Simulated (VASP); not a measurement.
# CaHfAs2 (P-3m1) in VASP: a series of runs

Runs on CaHfAs2. Level: PBE. Tasks: single point, relaxation of cell and atoms.

All numbers are computed with VASP 6.6.1; they aren't measurements. Logs are shortened: lines on timing, memory, paths and dates and some standing lists are left out, and cuts for length are marked.

## (1) The cell of the first run

Symmetry: P-3m1, No. 164, trigonal system. Conventional cell: a = 3.921 Å, b = 3.921 Å, c = 7.077 Å, α = 90.00°, β = 90.00°, γ = 120.00°. Within 4.0 Å of Ca (site symmetry -3m) lie 6 As at 3.00 Å and 2 Hf at 3.54 Å and 6 Ca at 3.92 Å. Hf (site symmetry -3m) has 6 As at 2.76 Å and 2 Ca at 3.54 Å within 3.6 Å. Within 3.6 Å of As (site symmetry 3m) lie 3 Hf at 2.76 Å and 3 Ca at 3.00 Å.

## (2) Single point, PBE

File INCAR:

```
SYSTEM = CaHfAs2
ALGO     = Normal         ! electronic algorithm
EDIFF    = 1E-6           ! SCF threshold, eV
ENCUT    = 520            ! plane-wave cutoff, eV
GGA      = PE             ! functional
ISIF     = 2              ! what is computed and relaxed
ISMEAR   = 0              ! smearing method
LASPH    = .True.         ! aspherical terms in the spheres
LCHARG   = .False.        ! write CHGCAR
LREAL    = .False.        ! projectors in reciprocal space
LWAVE    = .False.        ! write WAVECAR
NBANDS   = 23             ! bands
NELM     = 80             ! most SCF steps
PREC     = Accurate       ! precision mode
SIGMA    = 0.1            ! smearing width, eV
```

File KPOINTS:

```
k-points
0
Gamma
  6 6 4
  0 0 0
```

File POSCAR:

```
CaHfAs2
1.0
    3.9214515000      0.0000000000      0.0000000000
   -1.9607257000      3.3960766000      0.0000000000
    0.0000000000      0.0000000000      7.0773760000
Ca Hf As
1 1 2
Direct
    0.0000000000      0.0000000000      0.0000000000
    0.0000000000      0.0000000000      0.5000000000
    0.3333333000      0.6666667000      0.7219270000
    0.6666667000      0.3333333000      0.2780730000
```

Potentials or basis: VASP PAW PBE potentials, release 64 (Ca_sv, Hf_pv, As).

On the command line:

```sh
cat potpaw_PBE.64/Ca_sv/POTCAR potpaw_PBE.64/Hf_pv/POTCAR potpaw_PBE.64/As/POTCAR > POTCAR
mpirun -np 1 vasp_std > vasp.out
```

OUTCAR:

```text
SYSTEM = CaHfAs2
   EDIFF = 1E-6
   ENCUT = 520
   GGA = PE
   ISIF = 2
   ISMEAR = 0
   LASPH = .True.
   LREAL = .False.
   NELM = 80
   PREC = Accurate

 ion  position               nearest neighbor table
   1  0.000  0.000  0.000-   3 3.00   4 3.00   3 3.00   4 3.00   4 3.00   3 3.00
   2  0.000  0.000  0.500-   3 2.76   4 2.76   3 2.76   4 2.76   4 2.76   3 2.76
   3  0.333  0.667  0.722-   2 2.76   2 2.76   2 2.76   1 3.00   1 3.00   1 3.00
   4  0.667  0.333  0.278-   2 2.76   2 2.76   2 2.76   1 3.00   1 3.00   1 3.00

  LATTYP: Found a hexagonal cell.
 ALAT       =     3.9214515000
 C/A-ratio  =     1.8047847844

  Lattice vectors:

 A1 = (   3.9214515000,   0.0000000000,   0.0000000000)
 A2 = (  -1.9607257000,   3.3960766000,   0.0000000000)
 A3 = (   0.0000000000,   0.0000000000,   7.0773760000)

Analysis of symmetry for initial positions (statically):
=====================================================================
 Subroutine PRICEL returns:
 Original cell was already a primitive cell.

 Routine SETGRP: Setting up the symmetry group for a
 hexagonal supercell.

 Subroutine GETGRP returns: Found 12 space group operations
 (whereof 12 operations were pure point group operations)
 out of a pool of 24 trial point group operations.

The static configuration has the point symmetry D_3d.

Analysis of symmetry for dynamics (positions and initial velocities):
=====================================================================
 Subroutine PRICEL returns:
 Original cell was already a primitive cell.

 Routine SETGRP: Setting up the symmetry group for a
 hexagonal supercell.

 Subroutine GETGRP returns: Found 12 space group operations
 (whereof 12 operations were pure point group operations)
 out of a pool of 24 trial point group operations.

The dynamic configuration has the point symmetry D_3d.

 Subroutine INISYM returns: Found 12 space group operations
 (whereof 12 operations are pure point group operations),
 and found     1 'primitive' translations

----------------------------------------------------------------------------------------

                                     Primitive cell

  volume of cell :      94.2533

  direct lattice vectors                    reciprocal lattice vectors
     3.921451500  0.000000000  0.000000000     0.255007616  0.147228713  0.000000000
    -1.960725700  3.396076600  0.000000000     0.000000000  0.294457434  0.000000000
     0.000000000  0.000000000  7.077376000     0.000000000  0.000000000  0.141295305

  length of vectors
     3.921451500  3.921451459  7.077376000     0.294457431  0.294457434  0.141295305

  position of ions in fractional coordinates (direct lattice)
     0.000000000  0.000000000  0.000000000
     0.000000000  0.000000000  0.500000000
     0.333333300  0.666666700  0.721927000
     0.666666700  0.333333300  0.278073000

  ion indices of the primitive-cell ions
   primitive index   ion index
                 1           1
                 2           2
                 3           3
                 4           4

----------------------------------------------------------------------------------------

 KPOINTS: k-points

Automatic generation of k-mesh.
 Grid dimensions read from file:
 generate k-points for:    6    6    4

 Generating k-lattice:

  Cartesian coordinates                     Fractional coordinates (reciprocal lattice)
     0.042501269  0.024538119  0.000000000     0.166666667  0.000000000  0.000000000
     0.000000000  0.049076239  0.000000000     0.000000000  0.166666667  0.000000000
     0.000000000  0.000000000  0.035323826     0.000000000  0.000000000  0.250000000

  Length of vectors
     0.049076238  0.049076239  0.035323826

  Shift w.r.t. Gamma in fractional coordinates (k-lattice)
     0.000000000  0.000000000  0.000000000

 Subroutine IBZKPT returns following result:
 ===========================================

 Found     24 irreducible k-points:

 Following reciprocal coordinates:
            Coordinates               Weight
  0.000000  0.000000  0.000000      1.000000
  0.166667 -0.000000  0.000000      6.000000
  0.333333  0.000000  0.000000      6.000000
  0.500000  0.000000  0.000000      3.000000
  0.166667  0.166667  0.000000      6.000000
  0.333333  0.166667  0.000000     12.000000
[... 16 lines left out ...]
  0.333333  0.166667  0.500000     12.000000
  0.333333  0.333333  0.500000      2.000000
   k-points           NKPTS =     24   k-points in BZ     NKDIM =     24   number of bands    NBANDS=     23
   number of dos      NEDOS =    301   number of ions     NIONS =      4
   total plane-waves  NPLWV =  48600
   dimension x,y,z NGX =    30 NGY =   30 NGZ =   54
   dimension x,y,z NGXF=    60 NGYF=   60 NGZF=  108
   ions per type =               1   1   2
   NGX,Y,Z   is equivalent  to a cutoff of  12.72, 12.72, 12.68 a.u.
   NGXF,Y,Z  is equivalent  to a cutoff of  25.44, 25.44, 25.37 a.u.
 SYSTEM =  CaHfAs2
   PREC   = accura    normal or accurate (medium, high low for compatibility)
   ISTART =      0    job   : 0-new  1-cont  2-samecut
   ICHARG =      2    charge: 1-file 2-atom 10-const
   ISPIN  =      1    spin polarized calculation?
   LNONCOLLINEAR =      F non collinear calculations
   LSORBIT =      F    spin-orbit coupling
   LASPH  =      T    aspherical Exc in radial PAW
   ENCUT  =  520.0 eV  38.22 Ry    6.18 a.u.   7.29  7.29 13.16*2*pi/ulx,y,z
   NELM   =     80;   NELMIN=  2; NELMDL= -5     # of ELM steps
   EDIFF  = 0.1E-05   stopping-criterion for ELM
   LREAL  =      F    real-space projection
   EDIFFG = 0.1E-04   stopping-criterion for IOM
   NSW    =      0    number of steps for IOM
   IBRION =     -1    ionic relax: 0-MD 1-quasi-New 2-CG
   NFREE  =      0    steps in history (QN), initial steepest desc. (CG)
   ISIF   =      2    stress and relaxation
   ISYM   =      2    0-nonsym 1-usesym 2-fastsym
   POTIM  = 0.5000    time-step for ionic-motion
   TEBEG  =    0.0;   TEEND  =   0.0 temperature during run
   PSTRESS=    0.0 pullay stress
   NELECT =      30.0000    total number of electrons
   NUPDOWN=      -1.0000    fix difference up-down
   EMIN   =  10.00;   EMAX   =-10.00  energy-range for DOS
   EFERMI =   0.00;   METHOD = LEGACY
   ISMEAR =     0;   SIGMA  =   0.10  broadening in eV -4-tet -1-fermi 0-gaus
   EFERMI_NEDOS =   21; number of points for ismear=-14 and -15
   IALGO  =     38    algorithm
   IMIX   =      4    mixing-type and parameters
     AMIX     =   0.40;   BMIX     =  1.00
     AMIX_MAG =   1.60;   BMIX_MAG =  1.00
  volume/ion in A,a.u.               =      23.56       159.01
  Fermi-wavevector in a.u.,A,eV,Ry     =   1.117763  2.112266 16.999038  1.249394
  Thomas-Fermi vector in A             =   2.254388
   LORBIT       =      0    0 simple, 1 ext, 2 COOP (PROOUT), +10 PAW based schemes
   GGA     = PE    functional components
   LHFCALC =     F    Hartree Fock is set to
   AEXX    =    0.0000 exact exchange contribution
   IVDW    =     0    specifies the selected vdW correction
   LEPSILON=     F    determine dielectric tensor
   LRPA    =     F    only Hartree local field effects (RPA)
 non-spin polarized calculation
 Gauss-broadening in eV      SIGMA  =   0.10
  energy-cutoff  :      520.00
  volume of cell :       94.25
 maximum number of plane-waves:      2570
 NGX is ok and might be reduce to    30

 number of electron      29.9999998 magnetization

 Free energy of the ion-electron system (eV)
  ---------------------------------------------------
  ext. energy  EPLUGINS =         0.00000000
  ---------------------------------------------------
  free energy    TOTEN  =       -25.45921891 eV

  energy without entropy =      -25.45276384  energy(sigma->0) =      -25.45599137

 E-fermi :   4.2483     XC(G=0):  -9.8917

 val. band max:        4.2041936131   @ k =   0.0000   0.0000   0.0000
 cond. band min:       4.2722228294   @ k =   0.5000   0.0000   0.2500
 fundamental gap:      0.0680292163
 Fermi energy:         4.2483215492

 k-point     1 :       0.0000    0.0000    0.0000
  band No.  band energies     occupation
      1     -36.4814      2.00000
      2     -27.1202      2.00000
      3     -27.1202      2.00000
      4     -27.1014      2.00000
      5     -17.5148      2.00000
      6     -17.4967      2.00000
[... 15 lines left out ...]
     22       8.5119      0.00000
     23       8.5817      0.00000

 k-point     2 :       0.1667   -0.0000    0.0000
  band No.  band energies     occupation
      1     -36.4789      2.00000
      2     -27.1395      2.00000
      3     -27.1247      2.00000
      4     -27.0977      2.00000
      5     -17.5296      2.00000
      6     -17.5070      2.00000
[... 15 lines left out ...]
     22       8.5412      0.00000
     23       8.8499      0.00000

 k-point     3 :       0.3333    0.0000    0.0000
  band No.  band energies     occupation
      1     -36.4738      2.00000
      2     -27.1778      2.00000
      3     -27.1336      2.00000
      4     -27.0903      2.00000
      5     -17.5944      2.00000
      6     -17.5185      2.00000
[... 15 lines left out ...]
     22       8.8056      0.00000
     23       9.3852      0.00000
[... 495 lines left out ...]
 k-point    23 :       0.3333    0.1667    0.5000
  band No.  band energies     occupation
      1     -36.4713      2.00000
      2     -27.1869      2.00000
      3     -27.1481      2.00000
      4     -27.0862      2.00000
      5     -17.6095      2.00000
      6     -17.5430      2.00000
[... 15 lines left out ...]
     22       8.6723      0.00000
     23       9.1582      0.00000

 k-point    24 :       0.3333    0.3333    0.5000
  band No.  band energies     occupation
      1     -36.4700      2.00000
      2     -27.1734      2.00000
      3     -27.1734      2.00000
      4     -27.0844      2.00000
      5     -17.5861      2.00000
      6     -17.5861      2.00000
[... 15 lines left out ...]
     22       8.8245      0.00000
     23       8.8245      0.00000

------------------------ aborting loop because EDIFF is reached ----------------------------------------

  FORCE on cell =-STRESS in cart. coord.  units (eV):
  Direction    XX          YY          ZZ          XY          YZ          ZX
  --------------------------------------------------------------------------------------
  -------------------------------------------------------------------------------------
  Total        0.0584190      0.0584190     -0.0152638      0.0000000      0.0000000     -0.0000000
  in kB        0.9930438      0.9930438     -0.2594641      0.0000000      0.0000000     -0.0000000
  external PRESSURE =       0.5755412 kB  Pullay stress =       0.0000000 kB

 VOLUME and BASIS-vectors are now :
 -----------------------------------------------------------------------------
  energy-cutoff  :      520.00
  volume of cell :       94.25
      direct lattice vectors                 reciprocal lattice vectors
     3.921451500  0.000000000  0.000000000     0.255007616  0.147228713  0.000000000
    -1.960725700  3.396076600  0.000000000     0.000000000  0.294457434  0.000000000
     0.000000000  0.000000000  7.077376000     0.000000000  0.000000000  0.141295305

 POSITION                                       TOTAL-FORCE (eV/Angst)
 -----------------------------------------------------------------------------------
      0.00000      0.00000      0.00000         0.000000      0.000000      0.000000
      0.00000      0.00000      3.53869         0.000000      0.000000      0.000000
     -0.00000      2.26405      5.10935        -0.000000      0.000000     -0.067321
      1.96073      1.13203      1.96803         0.000000      0.000000      0.067321
 -----------------------------------------------------------------------------------
    total drift:                                0.000000     -0.000000      0.000000

  FREE ENERGIE OF THE ION-ELECTRON SYSTEM (eV)
  ---------------------------------------------------
  free  energy   TOTEN  =       -25.4592189076 eV

  energy  without entropy=      -25.4527638387  energy(sigma->0) =      -25.45599137
```

Run time: 26 s. Hardware: 1 thread of Intel Xeon 6975P-C (Granite Rapids), shared host; peak memory 0.24 GiB.

What came out:

| Item | Value |
| --- | --- |
| Free energy | -25.4592 eV |
| Pressure | 0.1 GPa |
| Largest force | 0.067 eV/Å |
| Band gap on the k mesh | zero (bands 15 and 16 overlap by 0.93 eV) |

Forces on the atoms (eV/Å):
```
Ca   0.000  0.000  0.000
Hf   0.000  0.000  0.000
As   0.000  0.000 -0.067
As   0.000  0.000  0.067
```

Caveat: spin-orbit coupling is left out, which moves the levels of the heavy elements.

## (3) Single point, PBE

File INCAR:

```
ALGO = Normal ; EDIFF = 1E-7
ENCUT = 520 ; GGA = PE
ISIF = 2 ; ISMEAR = 0
LASPH = True ; LCHARG = True
LELF = True ; LREAL = False
LVHAR = True ; LWAVE = False
NBANDS = 23 ; NELM = 100
PREC = Accurate ; SIGMA = 0.1
```

File KPOINTS:

```
k-points
0
Gamma
  12 12 8
```

File POSCAR:

```
CaHfAs2
1.0
    3.9214514892     -0.0000000289      0.0000000000
   -1.9607257196      3.3960766238      0.0000000000
    0.0000000000      0.0000000000      7.0773760000
Ca Hf As
1 1 2
Direct
    0.0000000000      0.0000000000      0.0000000000
    0.0000000000      0.0000000000      0.5000000000
    0.3333333333      0.6666666667      0.7219270000
    0.6666666667      0.3333333333      0.2780730000
```

Potentials or basis: VASP PAW PBE potentials, release 64 (Ca_sv, Hf_pv, As).

On the command line:

```sh
cat potpaw_PBE.64/Ca_sv/POTCAR potpaw_PBE.64/Hf_pv/POTCAR potpaw_PBE.64/As/POTCAR > POTCAR
mpirun -np 1 vasp_std > vasp.out
```

Run time: 2.5 min. Hardware: 1 thread of Intel Xeon 6975P-C (Granite Rapids), shared host; peak memory 0.45 GiB.

The run converged. Its results:

```yaml
Free_energy: -25.4849 eV
Pressure: 0.0 GPa
Largest_force: 0.037 eV/Å
Band_gap_on_the_k_mesh: zero (bands 15 and 16 overlap by 0.92 eV)
```

Forces on the atoms (eV/Å):
```
Ca   0.000  0.000  0.000
Hf   0.000  0.000  0.000
As   0.000  0.000 -0.037
As   0.000  0.000  0.037
```

Levels at points of the mesh, in eV from the Fermi level:
| k point | band 12 | band 13 | band 14 | band 15 | band 16 | band 17 | band 18 | band 19 |
| --- | --- | --- | --- | --- | --- | --- | --- | --- |
| (0.00, 0.00, 0.00) | -2.12 | -0.08 | 0.00 | 0.73 | 0.73 | 1.04 | 1.04 | 2.48 |
| (0.50, 0.00, 0.00) | -2.79 | -2.12 | -1.99 | -0.77 | -0.19 | 1.75 | 2.67 | 2.70 |
| (0.00, 0.00, 0.50) | -1.97 | -1.97 | -0.01 | -0.01 | 1.20 | 1.20 | 1.47 | 2.52 |
| (0.50, 0.00, 0.50) | -2.31 | -1.95 | -1.76 | -1.05 | 0.21 | 1.68 | 2.69 | 2.71 |

Caveat: spin-orbit coupling is left out, which moves the levels of the heavy elements.

## (4) Relaxation of cell and atoms, PBE

File INCAR:

```
SYSTEM = CaHfAs2
PREC = Accurate
ENCUT = 600
EDIFF = 1E-7
ISMEAR = 0
SIGMA = 0.1
LREAL = .False.
LASPH = .True.
NELM = 100
ALGO = Normal
ISIF = 3
LWAVE = .False.
LCHARG = .False.
GGA = PE
IBRION = 2
NSW = 100
EDIFFG = -0.01
```

File KPOINTS:

```
regular mesh
0
Gamma
  12 12 8
  0 0 0
```

File POSCAR:

```
CaHfAs2
1.0
    3.9214515000      0.0000000000      0.0000000000
   -1.9607257000      3.3960766000      0.0000000000
    0.0000000000      0.0000000000      7.0773760000
Ca Hf As
1 1 2
Direct
    0.0000000000      0.0000000000      0.0000000000
    0.0000000000      0.0000000000      0.5000000000
    0.3333333000      0.6666667000      0.7219270000
    0.6666667000      0.3333333000      0.2780730000
```

On the command line:

```sh
cat potpaw_PBE.64/Ca_sv/POTCAR potpaw_PBE.64/Hf_pv/POTCAR potpaw_PBE.64/As/POTCAR > POTCAR
mpirun -np 1 vasp_std > vasp.out
```

Wall time 3.5 min (1 thread of Intel Xeon 6975P-C (Granite Rapids), shared host); peak memory 0.51 GiB.

It converged, with:

```yaml
Free_energy: -25.4853 eV
Relaxed_volume: 23.57 Å³/atom
Relaxed_cell: a = 3.921 Å, b = 3.921 Å, c = 7.081 Å, α = 90.00°, β = 90.00°, γ = 120.00°
Space_group_after_relaxing_to_0.1_Å: P-3m1 (No. 164)
Energy_gained_by_relaxing: 0.0 meV/atom
Ionic_steps: 3
Pressure_after_relaxing: 0.0 GPa
Band_gap_on_the_k_mesh: zero (bands 15 and 16 overlap by 0.92 eV)
```

The path:
```csv
step,energy change (eV),largest force (eV/Å),pressure (GPa),volume (Å³)
1,0.0000,0.0374,0.00,94.25
2,-0.0001,0.0187,0.02,94.26
3,-0.0001,0.0018,0.04,94.27
```

Final structure:
```cif
data_structure
_symmetry_space_group_name_H-M 'P 1'
_symmetry_Int_Tables_number 1
_cell_length_a 3.9208
_cell_length_b 3.9208
_cell_length_c 7.0813
_cell_angle_alpha 90.000
_cell_angle_beta 90.000
_cell_angle_gamma 120.000
_cell_volume 94.27
loop_
_atom_site_label
_atom_site_type_symbol
_atom_site_fract_x
_atom_site_fract_y
_atom_site_fract_z
_atom_site_occupancy
Ca1 Ca 0.00000 0.00000 0.00000 1
Hf1 Hf 0.00000 0.00000 0.50000 1
As1 As 0.33333 0.66667 0.72144 1
As2 As 0.66667 0.33333 0.27856 1
```

Levels at points of the mesh, in eV from the Fermi level:
| k point | band 11 | band 12 | band 13 | band 14 | band 15 | band 16 | band 17 | band 18 | band 19 |
| --- | --- | --- | --- | --- | --- | --- | --- | --- | --- |
| (0.00, 0.00, 0.00) | -2.13 | -2.13 | -0.09 | 0.00 | 0.73 | 0.73 | 1.04 | 1.04 | 2.48 |
| (0.50, 0.00, 0.00) | -2.98 | -2.80 | -2.12 | -1.99 | -0.77 | -0.19 | 1.74 | 2.67 | 2.70 |
| (0.00, 0.00, 0.50) | -2.47 | -1.98 | -1.98 | 0.00 | 0.00 | 1.20 | 1.20 | 1.48 | 2.51 |
| (0.50, 0.00, 0.50) | -3.71 | -2.32 | -1.96 | -1.76 | -1.05 | 0.21 | 1.67 | 2.69 | 2.71 |

Caveat: spin-orbit coupling is left out, which moves the levels of the heavy elements.

## (5) Summary

| task | cell | k mesh | cutoff (eV) | gap on the mesh (eV) | pressure (GPa) | largest force (eV/Å) |
| --- | --- | --- | --- | --- | --- | --- |
| single point | a = 3.921, b = 3.921, c = 7.077 Å, angles 90.0, 90.0, 120.0°, 4 atoms | 6 × 6 × 4 | 520 | none | 0.1 | 0.07 |
| single point | a = 3.921, b = 3.921, c = 7.077 Å, angles 90.0, 90.0, 120.0°, 4 atoms | 12 × 12 × 8 | 520 | none | 0.0 | 0.04 |
| relaxation of cell and atoms | relaxed from a = 3.921, b = 3.921, c = 7.077 Å, angles 90.0, 90.0, 120.0°, 4 atoms | 12 × 12 × 8 | 600 | none | 0.0 | - |

Alike in all rows: level PBE; potentials or basis VASP PAW PBE potentials, release 64 (Ca_sv, Hf_pv, As); no spin polarisation; smearing gaussian 0.1 eV.

Caveats: spin-orbit coupling is left out, which moves the levels of the heavy elements.

Absolute energies hang on the potentials; compare differences alone.

The gap in the log of VASP goes by the Fermi energy; the results here count the filled bands.